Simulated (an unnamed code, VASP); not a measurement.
**One calculation of AlP, two programs**

INCAR

```
SYSTEM = AlP
ALGO = Normal
EDIFF = 1E-6
ENCUT = 500
GGA = CA
GGA_COMPAT = .False.
ISIF = 2
ISMEAR = 0
LASPH = .True.
LCHARG = .False.
LREAL = .False.
LWAVE = .False.
NBANDS = 21
NELM = 120
PREC = Accurate
SIGMA = 0.05
```

File KPOINTS:

```
k-points
0
Gamma
  8 8 3
  0 0 0
```

Contents of POSCAR:

```
AlP
1.0
    2.7169489929     -2.7169489929      0.0000000000
    2.7169489929      0.0000000000     -2.7169489929
    5.4338979858      5.4338979858      5.4338979858
Al P
3 3
Direct
    1.0000000000      0.0000000000      0.0000000000
    0.3333333333      0.3333333333      0.6666666667
    0.6666666667      0.6666666667      0.3333333333
    0.6666666667      0.6666666667      0.0833333333
    1.0000000000      1.0000000000      0.7500000000
    0.3333333333      0.3333333333      0.4166666667
```

Input for the unnamed code:

```yaml
crystal:
  lattice:
    - [2.7169489929, -2.7169489929, 0.0]
    - [2.7169489929, 0.0, -2.7169489929]
    - [5.4338979858, 5.4338979858, 5.4338979858]
  atoms:
    - { symbol: Al, position: [1.0, 0.0, 0.0] }
    - { symbol: Al, position: [0.3333333333, 0.3333333333, 0.6666666667] }
    - { symbol: Al, position: [0.6666666667, 0.6666666667, 0.3333333333] }
    - { symbol: P, position: [0.6666666667, 0.6666666667, 0.0833333333] }
    - { symbol: P, position: [1.0, 1.0, 0.75] }
    - { symbol: P, position: [0.3333333333, 0.3333333333, 0.4166666667] }
basis:
  ecutwfc: 420
kpoints:
  mp_grid: { grid: [8, 8, 3] }
hamiltonian:
  xc: lda
  pseudopotentials: { kind: paw, paw: { folder: soft_1 } }
scf:
  occupations: { method: gaussian, width: 0.05 }
output:
  forces: true
  stress: true
  eigenvalues: true
  write_density: true
  write_potential: true
  elf: true
  volumetric_format: npy
```

Alike in both runs: task single point; functional LDA; k mesh 8 × 8 × 3; occupations gaussian, width 0.05 eV; no spin polarisation.

|  | VASP | unnamed code |
| --- | --- | --- |
| version | VASP 6.6.1 | unnamed code |
| potentials or method | VASP PAW LDA potentials, release 64 (Al, P) | scalar-relativistic, plane waves, PAW |
| plane-wave cutoff (eV) | 500 | 420 |
| valence electrons in the cell | 24 | 24 |

```tsv
	VASP	unnamed code	unnamed code less VASP
gap on the k mesh at the Fermi level (eV)	1.41	1.42	+0.005
least direct gap on the mesh (eV)	2.59	2.59	+0.002
pressure (GPa)	0.0	0.0	-0.05
```

The unnamed code warns that its potentials were made for another functional, while VASP's fit it. LDA's correlation is that of Perdew and Zunger in VASP and of Perdew and Wang (1992) in the unnamed code.

How long it took:

- unnamed code: 6.7 s of wall time on 2 threads of an Arm Neoverse N1, started by `dft run input.yaml --threads 2 --pin off --max-ram 4096MiB --backend cpu --events-out ev --progress --plain --runs-dir out`.

Each run was timed once on a shared host, so it is rough. A run may also have computed things that aren't shown. The unnamed code was a development build.
